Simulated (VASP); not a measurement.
A run of VASP 6.6.1:

Contents of INCAR:

```
PREC = Accurate
ENCUT = 840
EDIFF = 1E-6
ISMEAR = -1
SIGMA = 0.1
LREAL = F
LASPH = T
NELM = 120
ALGO = Normal
ISIF = 2
LWAVE = F
LCHARG = F
NBANDS = 33
GGA_COMPAT = F
```

Contents of KPOINTS:

```
regular mesh
0
Gamma
  7 7 10
```

The input POSCAR:

```
MgF2
1.0
    3.8547912184      0.0000000000      0.0000000000
    0.0000000000      3.8547912184      0.0000000000
    0.0000000000      0.0000000000      2.6088001243
Mg F
2 4
Direct
    0.0000000000      0.0000000000      0.0000000000
    0.5000000000      0.5000000000      0.5000000000
    0.3005144129      0.3005144129      0.0000000000
    0.6994855871      0.6994855871      0.0000000000
    0.8005144129      0.1994855871      0.5000000000
    0.1994855871      0.8005144129      0.5000000000
```

Potentials or basis: VASP PAW LDA potentials, release 64 (Mg_sv, F).

Command:

```console
$ cat potpaw_LDA.64/Mg_sv/POTCAR potpaw_LDA.64/F/POTCAR > POTCAR
$ mpirun -np 1 vasp_std > vasp.out
```

Hardware: 1 thread of AMD EPYC 7R43 64-Core Processor (Zen 3), with other jobs on the host.

**Question.** How long does it take, and how much memory?

**Answer.** Run time: 2.5 min on 1 thread of AMD EPYC 7R43 64-Core Processor (Zen 3) (shared host), peak memory 0.2 GiB. Counts: scf iterations 13, k points 60.
